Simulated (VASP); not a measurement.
A run of VASP 6.6.1:

Contents of INCAR:

```
SYSTEM = Sn
ALGO = Normal ; EDIFF = 1E-8
ENCUT = 520 ; GGA = PE
ISIF = 2 ; ISMEAR = -1
LASPH = .TRUE. ; LCHARG = .FALSE.
LEFG = .TRUE. ; LREAL = .FALSE.
LWAVE = .FALSE. ; NBANDS = 13
NELM = 100 ; PREC = Accurate
SIGMA = 0.03
```

Contents of KPOINTS:

```
k-points
0
G
  14 14 14
  0 0 0
```

File POSCAR:

```
Sn
1.0
    3.1185783419      0.0000000000      0.0000000000
    0.0000000000      3.1185783419      0.0000000000
    0.0000000000      0.0000000000      3.0877013286
Sn
1
Direct
    0.0000000000      0.0000000000      0.0000000000
```

Potentials or basis: VASP PAW PBE potentials, release 64 (Sn_d).

Run with:

```bash
$ cat potpaw_PBE.64/Sn_d/POTCAR > POTCAR
$ mpirun -np 1 vasp_std > vasp.out
```

Hardware: 1 thread of Intel(R) Xeon(R) Platinum 8488C (Sapphire Rapids), on a shared host.

Problem. How long does it take, and how much memory?

Solution. Wall time 33 s on 1 thread of Intel(R) Xeon(R) Platinum 8488C (Sapphire Rapids) (shared host), peak memory 0.21 GiB. Counts: scf iterations 15, k points 288.
